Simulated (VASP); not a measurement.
Here is a VASP 6.6.1 calculation.

INCAR

```
SYSTEM = Si26SbC27
PREC = Accurate
ENCUT = 520
EDIFF = 1E-6
ISMEAR = -1
SIGMA = 0.01
LREAL = Auto
LASPH = .True.
NELM = 100
ALGO = Normal
ISIF = 2
LWAVE = .False.
LCHARG = .False.
GGA = PE
NELECT = 216.0
NBANDS = 142
```

File KPOINTS:

```
Automatic mesh
0
Gamma
  3 3 3
  0 0 0
```

File POSCAR:

```
Si26SbC27
1.0
    0.0000000000      6.5370000000      6.5370000000
    6.5370000000      0.0000000000      6.5370000000
    6.5370000000      6.5370000000      0.0000000000
Sb Si C
1 26 27
Direct
    0.0000000000      0.0000000000      0.0000000000
   -0.0004823835     -0.0004823835      0.3386545851
   -0.0004823835     -0.0004823835      0.6623101819
   -0.0004823835      0.3386545851     -0.0004823835
   -0.0005284414      0.3335094805      0.3335094805
   -0.0004823835      0.3386545851      0.6623101819
   -0.0004823835      0.6623101819     -0.0004823835
   -0.0004823835      0.6623101819      0.3386545851
   -0.0002927772      0.6667642591      0.6667642591
    0.3386545851     -0.0004823835     -0.0004823835
    0.3335094805     -0.0005284414      0.3335094805
    0.3386545851     -0.0004823835      0.6623101819
    0.3335094805      0.3335094805     -0.0005284414
    0.3335094805      0.3335094805      0.3335094805
    0.3336751294      0.3336751294      0.6663248706
    0.3386545851      0.6623101819     -0.0004823835
    0.3336751294      0.6663248706      0.3336751294
    0.3336751294      0.6663248706      0.6663248706
    0.6623101819     -0.0004823835     -0.0004823835
    0.6623101819     -0.0004823835      0.3386545851
    0.6667642591     -0.0002927772      0.6667642591
    0.6623101819      0.3386545851     -0.0004823835
    0.6663248706      0.3336751294      0.3336751294
    0.6663248706      0.3336751294      0.6663248706
    0.6667642591      0.6667642591     -0.0002927772
    0.6663248706      0.6663248706      0.3336751294
    0.6667642591      0.6667642591      0.6667642591
    0.0906100113      0.0906100113      0.0906100113
    0.0838954577      0.0838954577      0.4161045423
    0.0906100113      0.0906100113      0.7281699660
    0.0838954577      0.4161045423      0.0838954577
    0.0838954577      0.4161045423      0.4161045423
    0.0833875387      0.4164085996      0.7501019308
    0.0906100113      0.7281699660      0.0906100113
    0.0833875387      0.7501019308      0.4164085996
    0.0833875387      0.7501019308      0.7501019308
    0.4161045423      0.0838954577      0.0838954577
    0.4161045423      0.0838954577      0.4161045423
    0.4164085996      0.0833875387      0.7501019308
    0.4161045423      0.4161045423      0.0838954577
    0.4166541272      0.4166541272      0.4166541272
    0.4166541272      0.4166541272      0.7500376183
    0.4164085996      0.7501019308      0.0833875387
    0.4166541272      0.7500376183      0.4166541272
    0.4164085996      0.7501019308      0.7501019308
    0.7281699660      0.0906100113      0.0906100113
    0.7501019308      0.0833875387      0.4164085996
    0.7501019308      0.0833875387      0.7501019308
    0.7501019308      0.4164085996      0.0833875387
    0.7500376183      0.4166541272      0.4166541272
    0.7501019308      0.4164085996      0.7501019308
    0.7501019308      0.7501019308      0.0833875387
    0.7501019308      0.7501019308      0.4164085996
    0.7500000000      0.7500000000      0.7500000000
```

Potentials or basis: VASP PAW PBE potentials, release 64 (Sb, Si, C).

Run with:

```sh
$ cat potpaw_PBE.64/Sb/POTCAR potpaw_PBE.64/Si/POTCAR potpaw_PBE.64/C/POTCAR > POTCAR
$ mpirun -np 1 vasp_std > vasp.out
```

(1) What does it give for the largest force?

Answers

(1) 0.138 eV/Å.

Caveat: the cell carries a net charge on a neutralising background, which shifts energy and pressure.

The PBE single point behind this (54 atoms in its input) took 9.8 min (wall time) on one MPI rank of Intel Xeon Platinum 8488C (Sapphire Rapids). The host was shared with other jobs.
